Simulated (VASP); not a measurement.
# ZnSe in VASP: single point with PBE+D3(BJ)

Aim: the single point of ZnSe with PBE+D3(BJ).

Program: VASP 6.6.1. These are calculated values, not measurements. Logs are shortened: lines on timing, memory, paths and dates and some standing lists are left out, and cuts for length are marked.

### Step 1. The cell of the first run

The cell holds a slab with vacuum, 4 atoms: a = 3.999 Å, b = 3.999 Å, c = 21.879 Å, α = 90.00°, β = 90.00°, γ = 120.00°.

### Step 2. Single point, PBE+D3(BJ), collinear spin, zero start

INCAR

```
  PREC = Accurate
  ENCUT = 400
  EDIFF = 1E-6
  ISMEAR = 0
  SIGMA = 0.05
  LREAL = F
  LASPH = T
  NELM = 200
  ALGO = Normal
  ISIF = 2
  LWAVE = F
  LCHARG = T
  ISPIN = 2
  MAGMOM = 0 0 0 0
  LORBIT = 11
  LDIPOL = T
  IDIPOL = 3
  DIPOL = 0.5 0.5 0.264
  GGA = PE
  IVDW = 12
  LELF = T
  LVHAR = T
  LVACPOTAV = T
  NBANDS = 30
  GGA_COMPAT = F
  NELMDL = -8
```

KPOINTS

```
Automatic mesh
0
Gamma
  9 9 1
```

POSCAR

```
ZnSe
1.0
    3.9986843328      0.0000000000      0.0000000000
   -1.9993421664      3.4629622139      0.0000000000
    0.0000000000      0.0000000000     21.8791247452
Se Zn
2 2
Direct
    0.0000000000      0.0000000000      0.1828226699
    0.3333333333      0.6666666667      0.3441236719
    0.3333333333      0.6666666667      0.2201289164
    0.6666666667      0.3333333333      0.3104263647
```

Potentials or basis: VASP PAW PBE potentials, release 64 (Se, Zn).

On the command line:

```sh
cat potpaw_PBE.64/Se/POTCAR potpaw_PBE.64/Zn/POTCAR > POTCAR
mpirun -np 1 vasp_std > vasp.out
```

OUTCAR:

```text
PREC = Accurate
   ENCUT = 400
   EDIFF = 1E-6
   ISMEAR = 0
   LREAL = F
   LASPH = T
   NELM = 200
   ISIF = 2
   ISPIN = 2
   LORBIT = 11
   GGA = PE
   IVDW = 12
   NELMDL = -8
 IVDW          = 12

 ion  position               nearest neighbor table
   1  0.000  0.000  0.183-   3 2.45   3 2.45   3 2.45
   2  0.333  0.667  0.344-   4 2.42   4 2.42   4 2.42   3 2.71
   3  0.333  0.667  0.220-   1 2.45   1 2.45   1 2.45   2 2.71   4 3.04   4 3.04   4 3.04
   4  0.667  0.333  0.310-   2 2.42   2 2.42   2 2.42   3 3.04   3 3.04   3 3.04

  LATTYP: Found a hexagonal cell.
 ALAT       =     3.9986843328
 C/A-ratio  =     5.4715808812

  Lattice vectors:

 A1 = (   3.9986843328,   0.0000000000,   0.0000000000)
 A2 = (  -1.9993421664,   3.4629622139,   0.0000000000)
 A3 = (   0.0000000000,   0.0000000000,  21.8791247452)

Analysis of symmetry for initial positions (statically):
=====================================================================
 Subroutine PRICEL returns:
 Original cell was already a primitive cell.

 Routine SETGRP: Setting up the symmetry group for a
 hexagonal supercell.

 Subroutine GETGRP returns: Found  6 space group operations
 (whereof  6 operations were pure point group operations)
 out of a pool of 24 trial point group operations.

The static configuration has the point symmetry C_3v.

Analysis of symmetry for dynamics (positions and initial velocities):
=====================================================================
 Subroutine PRICEL returns:
 Original cell was already a primitive cell.

 Routine SETGRP: Setting up the symmetry group for a
 hexagonal supercell.

 Subroutine GETGRP returns: Found  6 space group operations
 (whereof  6 operations were pure point group operations)
 out of a pool of 24 trial point group operations.

The dynamic configuration has the point symmetry C_3v.

Analysis of structural, dynamic, and magnetic symmetry:
=====================================================================
 Subroutine PRICEL returns:
 Original cell was already a primitive cell.

 Routine SETGRP: Setting up the symmetry group for a
 hexagonal supercell.

 Subroutine GETGRP returns: Found  6 space group operations
 (whereof  6 operations were pure point group operations)
 out of a pool of 24 trial point group operations.

The overall configuration has the point symmetry C_3v.

 Subroutine INISYM returns: Found  6 space group operations
 (whereof  6 operations are pure point group operations),
 and found     1 'primitive' translations

----------------------------------------------------------------------------------------

                                     Primitive cell

  volume of cell :     302.9666

  direct lattice vectors                    reciprocal lattice vectors
     3.998684333  0.000000000  0.000000000     0.250082256  0.144385058  0.000000000
    -1.999342166  3.462962214  0.000000000     0.000000000  0.288770116  0.000000000
     0.000000000  0.000000000 21.879124745     0.000000000  0.000000000  0.045705667

  length of vectors
     3.998684333  3.998684333 21.879124745     0.288770116  0.288770116  0.045705667

  position of ions in fractional coordinates (direct lattice)
     0.000000000  0.000000000  0.182822670
     0.333333333  0.666666667  0.344123672
     0.333333333  0.666666667  0.220128916
     0.666666667  0.333333333  0.310426365

  ion indices of the primitive-cell ions
   primitive index   ion index
                 1           1
                 2           2
                 3           3
                 4           4

----------------------------------------------------------------------------------------

 KPOINTS: Automatic mesh

Automatic generation of k-mesh.
 Grid dimensions read from file:
 generate k-points for:    9    9    1

 Generating k-lattice:

  Cartesian coordinates                     Fractional coordinates (reciprocal lattice)
     0.027786917  0.016042784  0.000000000     0.111111111  0.000000000  0.000000000
     0.000000000  0.032085568  0.000000000     0.000000000  0.111111111  0.000000000
     0.000000000  0.000000000  0.045705667     0.000000000  0.000000000  1.000000000

  Length of vectors
     0.032085568  0.032085568  0.045705667

  Shift w.r.t. Gamma in fractional coordinates (k-lattice)
     0.000000000  0.000000000  0.000000000

 Subroutine IBZKPT returns following result:
 ===========================================

 Found     12 irreducible k-points:

 Following reciprocal coordinates:
            Coordinates               Weight
  0.000000  0.000000  0.000000      1.000000
  0.111111 -0.000000  0.000000      6.000000
  0.222222 -0.000000  0.000000      6.000000
  0.333333  0.000000  0.000000      6.000000
  0.444444 -0.000000  0.000000      6.000000
  0.111111  0.111111  0.000000      6.000000
  0.222222  0.111111  0.000000     12.000000
  0.333333  0.111111  0.000000     12.000000
  0.444444  0.111111  0.000000      6.000000
  0.222222  0.222222  0.000000      6.000000
  0.333333  0.222222  0.000000     12.000000
  0.333333  0.333333  0.000000      2.000000
   k-points           NKPTS =     12   k-points in BZ     NKDIM =     12   number of bands    NBANDS=     30
   number of dos      NEDOS =    301   number of ions     NIONS =      4
   total plane-waves  NPLWV = 112896
   dimension x,y,z NGX =    28 NGY =   28 NGZ =  144
   dimension x,y,z NGXF=    56 NGYF=   56 NGZF=  288
   ions per type =               2   2
   NGX,Y,Z   is equivalent  to a cutoff of  11.64, 11.64, 10.94 a.u.
   NGXF,Y,Z  is equivalent  to a cutoff of  23.28, 23.28, 21.88 a.u.
 SYSTEM =  unknown system
   PREC   = accura    normal or accurate (medium, high low for compatibility)
   ISTART =      0    job   : 0-new  1-cont  2-samecut
   ICHARG =      2    charge: 1-file 2-atom 10-const
   ISPIN  =      2    spin polarized calculation?
   LNONCOLLINEAR =      F non collinear calculations
   LSORBIT =      F    spin-orbit coupling
   LASPH  =      T    aspherical Exc in radial PAW
   ENCUT  =  400.0 eV  29.40 Ry    5.42 a.u.   6.52  6.52 35.68*2*pi/ulx,y,z
   NELM   =    200;   NELMIN=  2; NELMDL= -8     # of ELM steps
   EDIFF  = 0.1E-05   stopping-criterion for ELM
   LREAL  =      F    real-space projection
   EDIFFG = 0.1E-04   stopping-criterion for IOM
   NSW    =      0    number of steps for IOM
   IBRION =     -1    ionic relax: 0-MD 1-quasi-New 2-CG
   NFREE  =      0    steps in history (QN), initial steepest desc. (CG)
   ISIF   =      2    stress and relaxation
   ISYM   =      2    0-nonsym 1-usesym 2-fastsym
   POTIM  = 0.5000    time-step for ionic-motion
   TEBEG  =    0.0;   TEEND  =   0.0 temperature during run
   PSTRESS=    0.0 pullay stress
   NELECT =      36.0000    total number of electrons
   NUPDOWN=      -1.0000    fix difference up-down
   EMIN   =  10.00;   EMAX   =-10.00  energy-range for DOS
   EFERMI =   0.00;   METHOD = LEGACY
   ISMEAR =     0;   SIGMA  =   0.05  broadening in eV -4-tet -1-fermi 0-gaus
   EFERMI_NEDOS =   21; number of points for ismear=-14 and -15
   IALGO  =     38    algorithm
   IMIX   =      4    mixing-type and parameters
     AMIX     =   0.40;   BMIX     =  1.00
     AMIX_MAG =   1.60;   BMIX_MAG =  1.00
  volume/ion in A,a.u.               =      75.74       511.13
  Fermi-wavevector in a.u.,A,eV,Ry     =   0.804842  1.520931  8.813458  0.647771
  Thomas-Fermi vector in A             =   1.912975
   LORBIT       =     11    0 simple, 1 ext, 2 COOP (PROOUT), +10 PAW based schemes
   GGA     = PE    functional components
   LHFCALC =     F    Hartree Fock is set to
   AEXX    =    0.0000 exact exchange contribution
   IVDW    =    12    specifies the selected vdW correction
   LEPSILON=     F    determine dielectric tensor
   LRPA    =     F    only Hartree local field effects (RPA)
 spin polarized calculation
 Gauss-broadening in eV      SIGMA  =   0.05
  energy-cutoff  :      400.00
  volume of cell :      302.97
 maximum number of plane-waves:      5561
 NGX is ok and might be reduce to    28

 number of electron      35.9999984 magnetization       0.0000000

 number of electron      35.9999984 magnetization      -0.0000000

 dipolmoment           0.000000      0.000000     -0.081756 electrons x Angstroem

 Free energy of the ion-electron system (eV)
  ---------------------------------------------------
  ext. energy  EPLUGINS =         0.00000000
  ---------------------------------------------------
  free energy    TOTEN  =       -11.18062789 eV

  energy without entropy =      -11.18062789  energy(sigma->0) =      -11.18062789

 E-fermi :  -3.1512     XC(G=0):  -3.3093

 val. band max:       -3.4240619921   @ k =   0.0000   0.0000   0.0000
 cond. band min:      -2.0995087320   @ k =   0.0000   0.0000   0.0000
 fundamental gap:      1.3245532602
 Fermi energy:        -3.1512138344

 spin component 1

 k-point     1 :       0.0000    0.0000    0.0000
  band No.  band energies     occupation
      1     -16.9005      1.00000
      2     -15.7224      1.00000
      3     -10.7012      1.00000
      4     -10.7012      1.00000
      5     -10.4090      1.00000
      6     -10.4074      1.00000
[... 22 lines left out ...]
     29       3.3857      0.00000
     30       4.2506      0.00000

 k-point     2 :       0.1111   -0.0000    0.0000
  band No.  band energies     occupation
      1     -16.8354      1.00000
      2     -15.6631      1.00000
      3     -10.6990      1.00000
      4     -10.6812      1.00000
      5     -10.4429      1.00000
      6     -10.4057      1.00000
[... 22 lines left out ...]
     29       3.6392      0.00000
     30       4.4542      0.00000

 k-point     3 :       0.2222   -0.0000    0.0000
  band No.  band energies     occupation
      1     -16.6622      1.00000
      2     -15.5052      1.00000
      3     -10.6790      1.00000
      4     -10.6306      1.00000
      5     -10.4630      1.00000
      6     -10.3996      1.00000
[... 263 lines left out ...]
      6     -10.3706      1.00000
[... 22 lines left out ...]
     29       5.5402      0.00000
     30       5.8314      0.00000

 k-point    12 :       0.3333    0.3333    0.0000
  band No.  band energies     occupation
      1     -16.1960      1.00000
      2     -15.0736      1.00000
      3     -10.5559      1.00000
      4     -10.5051      1.00000
      5     -10.4442      1.00000
      6     -10.3821      1.00000
[... 22 lines left out ...]
     29       5.4863      0.00000
     30       6.0120      0.00000
 Fermi energy:        -3.1512138344

 spin component 2

 k-point     1 :       0.0000    0.0000    0.0000
  band No.  band energies     occupation
      1     -16.9005      1.00000
      2     -15.7224      1.00000
      3     -10.7012      1.00000
      4     -10.7012      1.00000
      5     -10.4090      1.00000
      6     -10.4074      1.00000
[... 22 lines left out ...]
     29       3.3857      0.00000
     30       4.2505      0.00000

 k-point     2 :       0.1111   -0.0000    0.0000
  band No.  band energies     occupation
      1     -16.8354      1.00000
      2     -15.6631      1.00000
      3     -10.6990      1.00000
      4     -10.6812      1.00000
      5     -10.4429      1.00000
      6     -10.4057      1.00000
[... 22 lines left out ...]
     29       3.6392      0.00000
     30       4.4542      0.00000

 k-point     3 :       0.2222   -0.0000    0.0000
  band No.  band energies     occupation
      1     -16.6622      1.00000
      2     -15.5052      1.00000
      3     -10.6790      1.00000
      4     -10.6306      1.00000
      5     -10.4630      1.00000
      6     -10.3996      1.00000
[... 286 lines left out ...]
     29       5.5402      0.00000
     30       5.8314      0.00000

 k-point    12 :       0.3333    0.3333    0.0000
  band No.  band energies     occupation
      1     -16.1960      1.00000
      2     -15.0736      1.00000
      3     -10.5559      1.00000
      4     -10.5051      1.00000
      5     -10.4442      1.00000
      6     -10.3821      1.00000
[... 22 lines left out ...]
     29       5.4863      0.00000
     30       6.0403      0.00000

------------------------ aborting loop because EDIFF is reached ----------------------------------------

 Edisp (eV)   -0.94944

 E8    (eV) :    -0.4194

  FORCE on cell =-STRESS in cart. coord.  units (eV):
  Direction    XX          YY          ZZ          XY          YZ          ZX
  --------------------------------------------------------------------------------------
  -------------------------------------------------------------------------------------
  Total      -0.65227    -0.65227    -0.30476     0.00000     0.00000     0.00000
  in kB      -3.44939    -3.44939    -1.61167     0.00000     0.00000     0.00000
  external pressure =       -2.84 kB  Pullay stress =        0.00 kB

 VOLUME and BASIS-vectors are now :
 -----------------------------------------------------------------------------
  energy-cutoff  :      400.00
  volume of cell :      302.97
      direct lattice vectors                 reciprocal lattice vectors
     3.998684333  0.000000000  0.000000000     0.250082256  0.144385058  0.000000000
    -1.999342166  3.462962214  0.000000000     0.000000000  0.288770116  0.000000000
     0.000000000  0.000000000 21.879124745     0.000000000  0.000000000  0.045705667

 POSITION                                       TOTAL-FORCE (eV/Angst)
 -----------------------------------------------------------------------------------
      0.00000      0.00000      4.00000        -0.000000     -0.000000      0.252846
     -0.00000      2.30864      7.52912        -0.000000      0.000000      0.020629
     -0.00000      2.30864      4.81623        -0.000000     -0.000000     -0.265849
      1.99934      1.15432      6.79186         0.000000      0.000000     -0.007627
 -----------------------------------------------------------------------------------
    total drift:                               -0.000002     -0.000000     -0.001566

  FREE ENERGIE OF THE ION-ELECTRON SYSTEM (eV)
  ---------------------------------------------------
  free  energy   TOTEN  =       -12.1300645297 eV

  energy  without entropy=      -12.1300645297  energy(sigma->0) =      -12.13006453

 vacuum level on the upper side and lower side of the slab         1.674         2.742

 total charge

# of ion       s       p       d       tot
------------------------------------------
    1        1.458   2.350   0.026   3.834
    2        1.456   2.380   0.031   3.866
    3        0.539   0.444   9.771  10.754
    4        0.536   0.396   9.784  10.716
--------------------------------------------------
tot          3.989   5.570  19.612  29.170

 magnetization (x)

# of ion       s       p       d       tot
------------------------------------------
    1       -0.000  -0.000  -0.000  -0.000
    2        0.000  -0.000  -0.000  -0.000
    3        0.000   0.000  -0.000   0.000
    4        0.000  -0.000   0.000   0.000
--------------------------------------------------
tot         -0.000  -0.000   0.000  -0.000
```

Run time: 3.7 min. Hardware: 1 thread of Intel Xeon (Emerald Rapids), shared host; peak memory 0.47 GiB.

What came out:

```yaml
Free_energy: -12.1301 eV
Largest_force: 0.266 eV/Å
Band_gap_on_the_k_mesh: 1.32 eV
Net_moment: 0.00 μB per cell
Valence_electrons_inside_the_program's_atomic_spheres: Se 3.83, 3.87; Zn 10.75, 10.72
Dispersion_energy_per_atom: -0.237 eV
```

Forces on the atoms (eV/Å):
```
Se   0.000  0.000  0.253
Se   0.000  0.000  0.021
Zn   0.000  0.000 -0.266
Zn   0.000  0.000 -0.008
```

Levels at points of the mesh, in eV from the valence-band top:
Spin up:
```
           k point  band 14  band 15  band 16  band 17  band 18  band 19  band 20  band 21  band 22  band 23
(0.00, 0.00, 0.00)    -1.01    -1.01    -0.92     0.00     0.00     1.32     2.30     4.62     5.30     5.33
```
Spin down:
```csv
k point,band 16,band 17,band 18,band 19,band 20,band 21
"(0.00, 0.00, 0.00)",-0.92,0.00,0.00,1.32,2.30,4.62
```
